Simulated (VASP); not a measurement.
Runs of VASP 6.6.1 on Cr. The structure is that of space group Pm-3m (No. 221), or close to it. The cells are those of the table. 

```csv
cell,k mesh,gap on the mesh (eV),pressure (GPa)
"a = 2.276 Å, 1 atom",15 × 15 × 15,none,(a)
"a = 2.307 Å, 1 atom",13 × 13 × 13,none,-0.2
"a = 2.367 Å, 1 atom",15 × 15 × 15,none,-13.3
"a = 2.211 Å, 1 atom",15 × 15 × 15,none,35.3
"a = 2.396 Å, 1 atom",15 × 15 × 15,none,-18.4
"a = 2.244 Å, 1 atom",15 × 15 × 15,none,(b)
"a = 2.307 Å, 1 atom",22 × 22 × 22,none,0.2
"a = 2.337 Å, 1 atom",15 × 15 × 15,none,-7.1
```

Alike in all rows: task single point; level PBEsol; potentials or basis VASP PAW PBE potentials, release 64 (Cr_pv); no spin polarisation; cutoff (eV) 520; smearing fermi-dirac 0.1 eV.

Question: Estimate the missing entries.

Answer: (a) 9.8; (b) 21.2.

Caveats: the PAW data sets were made with another functional, which shifts forces and pressure a little; the run has no spin polarisation.

A gap of «none» marks levels without a gap at the run's occupations.

Time and hardware: 8 timed runs behind this (PBEsol single point) took 3.6 to 22 s of wall time each (median 6.7 s), on one MPI rank of Intel Xeon 6975P-C. Launch command: `mpirun -np 1 vasp_std > vasp.out`. The hosts were shared with other jobs, which can slow a run.
